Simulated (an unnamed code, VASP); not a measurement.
# Rb3Sn: VASP beside the unnamed code

```xyz
4
Lattice="0.0000 4.6586 4.6586 4.6586 0.0000 4.6586 4.6586 4.6586 0.0000" Properties=species:S:1:pos:R:3 pbc="T T T"
Sn    0.0112    0.0341   -0.0035
Rb    4.6360    4.6584    4.6035
Rb    6.9303    6.9425    6.9871
Rb    2.3243    2.3136    2.3258
```

Change from the starting cell: atoms moved at random, drawn with an rms of 0.05 Å.

Alike in both runs: task single point; functional PBE; k mesh 5 × 5 × 5; occupations fermi-dirac, width 0.05 eV; no spin polarisation.

|  | VASP | unnamed code |
| --- | --- | --- |
| version | VASP 6.6.1 | unnamed code |
| potentials or method | VASP PAW PBE potentials, release 64 (Sn_d, Rb_sv) | unnamed-code PAW |
| plane-wave cutoff (eV) | 520 | 420 |
| valence electrons in the cell | 41 | 41 |

```tsv
	VASP	unnamed code	unnamed code less VASP
gap on the k mesh at the Fermi level (eV)	none	none	-
pressure (GPa)	0.0	0.0	0.00
rms of the force components (eV/Å)	0.032	0.032	-0.0001
```

Atom by atom the forces differ by 0.000 eV/Å (rms over components). A gap of «none» marks a metal or a gap that the smearing closes. With one functional, cell and mesh, what is left measures potentials, basis and numerics.

How long it took:

|  | VASP | unnamed code |
| --- | --- | --- |
| wall time | not given | 14 s |
| run on | 1 core | 2 threads |
| processor | Intel Xeon 8259CL | AMD EPYC 7R43 (Zen 3) |
| launch command | `mpirun -np 1 vasp_std > vasp.out` | `dft run input.yaml --threads 2 --pin off --max-ram 5120MiB --backend cpu --events-out ev --progress --plain --runs-dir out` |

Each run was timed once on a host shared with other jobs, which can slow it. A run may also have computed things that aren't shown. The unnamed code was a development build. These times show the scale of the cost.
